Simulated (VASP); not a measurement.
Here is a VASP 6.6.1 calculation.

The input INCAR:

```
SYSTEM = AcP
ALGO     = Normal         ! electronic algorithm
EDIFF    = 1E-6           ! SCF threshold, eV
ENCUT    = 500            ! plane-wave cutoff, eV
GGA      = PE             ! functional
GGA_COMPAT= .False.      
ISIF     = 2              ! what is computed and relaxed
ISMEAR   = 0              ! smearing method
LASPH    = .True.         ! aspherical terms in the spheres
LCHARG   = .False.        ! write CHGCAR
LMAXMIX  = 6              ! l up to which the mixer works
LREAL    = .False.        ! projectors in reciprocal space
LWAVE    = .False.        ! write WAVECAR
NBANDS   = 15             ! bands
NELM     = 200            ! most SCF steps
PREC     = Accurate       ! precision mode
SIGMA    = 0.05           ! smearing width, eV
```

Contents of KPOINTS:

```
k-points
0
Gamma
  6 6 4
  0 0 0
```

The input POSCAR:

```
AcP
1.0
    4.2686733290      0.0000000000      0.0000000000
   -2.1343366645      3.6967795434      0.0000000000
    0.0000000000      0.0000000000      4.1660136814
Ac P
1 1
Direct
    0.0000000000      0.0000000000      0.0000000000
    0.6666666667      0.3333333333      0.5000000000
```

Potentials or basis: VASP PAW PBE potentials, release 64 (Ac, P).

Command:

```console
$ cat potpaw_PBE.64/Ac/POTCAR potpaw_PBE.64/P/POTCAR > POTCAR
$ mpirun -np 1 vasp_std > vasp.out
```

Q: What does it give for the pressure?

A: -3.7 GPa.

Q: Predict the band gap on the k mesh.

A: 0.15 eV (least direct gap 0.18 eV).

Stress tensor (GPa, compression positive):
```
-0.86  0.00  0.00
 0.00 -0.86  0.00
 0.00  0.00 -9.39
```

Caveat: the stress differs along the axes, from -9 to -1 GPa; spin-orbit coupling is left out, which moves the levels of the heavy elements. A k mesh can miss the band edges.

Run time: the PBE single point behind this (2 atoms in its input) took 44 s of wall time on one MPI rank of Intel Xeon 8259CL. The host was shared with other jobs.
